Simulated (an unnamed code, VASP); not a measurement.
## Two plane-wave programs on Ge

INCAR

```
  PREC = Accurate
  ENCUT = 520
  EDIFF = 1E-6
  ISMEAR = 0
  SIGMA = 0.15
  LREAL = False
  LASPH = True
  NELM = 100
  ALGO = Normal
  ISIF = 2
  LWAVE = False
  LCHARG = True
  GGA = PE
  LELF = True
  LVHAR = True
  NBANDS = 21
```

The input KPOINTS:

```
regular mesh
0
Gamma
  14 14 14
```

The input POSCAR:

```
Ge
1.0
    0.0000000000      2.8712015500      2.8287700000
    2.8712015500      0.0000000000      2.8287700000
    2.8712015500      2.8712015500      0.0000000000
Ge
2
Direct
    0.5000000000      0.5000000000      0.5000000000
    0.7500000000      0.7500000000      0.7500000000
```

Input for the unnamed code:

```yaml
crystal:
  lattice:
    - [0.0, 2.87120155, 2.82877]
    - [2.87120155, 0.0, 2.82877]
    - [2.87120155, 2.87120155, 0.0]
  atoms:
    - { symbol: Ge, position: [0.5, 0.5, 0.5] }
    - { symbol: Ge, position: [0.75, 0.75, 0.75] }
basis:
  ecutwfc: 420
kpoints:
  mp_grid: { grid: [14, 14, 14] }
hamiltonian:
  xc: pbe
scf:
  occupations: { method: gaussian, width: 0.15 }
output:
  forces: true
  stress: true
  eigenvalues: true
```

Change from the starting cell: strain +0.015 along x and y, +0.000 along z, atoms carried along.

Alike in both runs: task single point; functional PBE; k mesh 14 × 14 × 14; occupations gaussian, width 0.15 eV; no spin polarisation.

|  | VASP | unnamed code |
| --- | --- | --- |
| version | VASP 6.6.1 | unnamed code |
| potentials or method | VASP PAW PBE potentials, release 64 (Ge_d) | scalar-relativistic, plane waves, PAW |
| plane-wave cutoff (eV) | 520 | 420 |
| valence electrons in the cell | 28 | 28 |

```csv
,VASP,unnamed code,unnamed code less VASP
gap on the k mesh at the Fermi level (eV),0.11,0.11,0.000
least direct gap on the mesh (eV),0.11,0.11,0.000
pressure (GPa),1.5,1.6,+0.10
"traceless stress, the component that is largest in VASP (GPa)",0.66,0.66,+0.001
```

With one functional, cell and mesh, what is left measures potentials, basis and numerics.

Cost of the runs:

|  | unnamed code | VASP |
| --- | --- | --- |
| wall time | 9.4 s | not given |
| run on | 1 thread | 1 core |
| processor | AMD EPYC 7R43 (Zen 3) | Intel Xeon 6975P-C (Granite Rapids) |
| launch command | `dft run input.yaml --threads 1 --pin off --max-ram 2560MiB --backend cpu --events-out ev --progress --plain --runs-dir out` | `mpirun -np 1 vasp_std > vasp.out` |

Each run was timed once on a host shared with other jobs, which can slow it. A time includes anything else that the run computed. The unnamed code was a development build.
